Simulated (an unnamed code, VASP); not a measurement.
# Cu: VASP beside the unnamed code

Contents of INCAR:

```
SYSTEM = Cu
PREC = Accurate
ENCUT = 520
EDIFF = 1E-6
ISMEAR = 0
SIGMA = 0.15
LREAL = .FALSE.
LASPH = .TRUE.
NELM = 100
ALGO = Fast
ISIF = 2
LWAVE = .FALSE.
LCHARG = .FALSE.
GGA = PS
NBANDS = 12
```

Contents of KPOINTS:

```
Automatic mesh
0
G
  22 22 22
  0 0 0
```

File POSCAR:

```
Cu
1.0
   -0.0416013458      1.9598064388      1.7816422171
    1.6034779954     -0.0416013458      1.7816422171
    1.5618766496      1.9182050930      0.0000000000
Cu
1
Direct
    0.0000000000      0.0000000000      0.0000000000
```

Input for the unnamed code:

```yaml
crystal:
  lattice:
    - [-0.0416013458, 1.9598064388, 1.7816422171]
    - [1.6034779954, -0.0416013458, 1.7816422171]
    - [1.5618766496, 1.918205093, 0.0]
  atoms:
    - { symbol: Cu, position: [0.0, 0.0, 0.0] }
basis:
  ecutwfc: 520.0
kpoints:
  mp_grid: { grid: [22, 22, 22] }
hamiltonian:
  xc: pbesol
  pseudopotentials: { kind: paw, paw: { folder: soft_1 } }
scf:
  occupations: { method: gaussian, width: 0.15 }
output:
  forces: true
  stress: true
  eigenvalues: true
```

Change from the starting cell: engineering shear strain xy -0.0467, strain +e along x and -e along y -0.1000.

Alike in both runs: task single point; functional PBEsol; k mesh 22 × 22 × 22; occupations gaussian, width 0.15 eV; no spin polarisation.

|  | VASP | unnamed code |
| --- | --- | --- |
| version | VASP 6.6.1 | unnamed code |
| potentials or method | VASP PAW PBE potentials, release 64 (Cu) | scalar-relativistic, plane waves, PAW |
| plane-wave cutoff (eV) | 520 | 520 |
| valence electrons in the cell | 11 | 19 |

```tsv
	VASP	unnamed code	unnamed code less VASP
gap on the k mesh at the Fermi level (eV)	none	none	-
pressure (GPa)	4.2	3.4	-0.87
traceless stress, the component that is largest in VASP (GPa)	-8.29	-8.38	-0.087
```

VASP's potentials were made for PBE, not for PBEsol, and the unnamed code warns of the same on its side. A gap of «none» marks a metal or a gap that the smearing closes. With one functional, cell and mesh, what is left measures potentials, basis and numerics. VASP's potentials hold 11 valence electrons a cell and the unnamed code's 19, so a difference there can come from the potentials and not from the codes.

Run times:

|  | VASP | unnamed code |
| --- | --- | --- |
| wall time | not given | 67 s |
| run on | 1 core | 1 thread |
| processor | AMD EPYC 7R13 (Zen 3) | Arm Neoverse N1 |
| launch command | `mpirun -np 1 vasp_std > vasp.out` | `dft run input.yaml --threads 1 --pin off --max-ram 2048MiB --backend cpu --events-out ev --progress --plain --runs-dir out` |

Each time is that of a single run on a shared host, so it is rough. A time includes anything else that the run computed. The unnamed code was a development build.
